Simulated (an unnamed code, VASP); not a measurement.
**O: VASP beside the unnamed code**

```xyz
2
Lattice="2.8514 -1.6624 0.0000 2.8514 1.6624 0.0000 -2.3945 0.0000 3.6471" Properties=species:S:1:pos:R:3 pbc="T T T"
O     3.5357    0.0000    3.0797
O    -0.2274    0.0000    0.5674
```

Alike in both runs: task single point; functional LDA; k mesh 10 × 10 × 7; occupations fermi-dirac, width 0.05 eV; no spin polarisation.

|  | VASP | unnamed code |
| --- | --- | --- |
| version | VASP 6.6.1 | unnamed code |
| potentials or method | VASP PAW LDA potentials, release 64 (O_h) | unnamed-code PAW |
| plane-wave cutoff (eV) | 1340 | 420 |
| valence electrons in the cell | 12 | 12 |

VASP gave:

- gap on the k mesh at the Fermi level (eV): none
- pressure (GPa): -6.2
- traceless stress, the component that is largest in VASP (GPa): -3.68
- rms of the force components (eV/Å): 0.666

Problem. What did the unnamed code give for the same quantities?

Solution. gap on the k mesh at the Fermi level (eV): none; pressure (GPa): -6.6; traceless stress, the component that is largest in VASP (GPa): -4.77; rms of the force components (eV/Å): 0.874.

LDA's correlation is that of Perdew and Zunger in VASP and of Perdew and Wang (1992) in the unnamed code. Atom by atom the forces differ by 0.209 eV/Å (rms over components). A gap of «none» marks a metal or a gap that the smearing closes.

Noted on VASP's run: spin is off for a triplet molecule. Noted on the unnamed code's run: Pulay correction over one GPa; spin is off for a triplet molecule.

Run times:

|  | VASP | unnamed code |
| --- | --- | --- |
| wall time | not given | 1.6 s |
| run on | 1 core | 2 threads |
| processor | AMD EPYC 7R13 (Zen 3) | Intel Xeon Platinum 8375C (Ice Lake) |
| launch command | `mpirun -np 1 vasp_std > vasp.out` | `dft run input.yaml --threads 2 --pin off --max-ram 5632MiB --backend cpu --events-out ev --progress --plain --runs-dir out` |

Each time is that of a single run on a shared host, so it is rough. A run may also have computed things that aren't shown. The unnamed code was a development build.
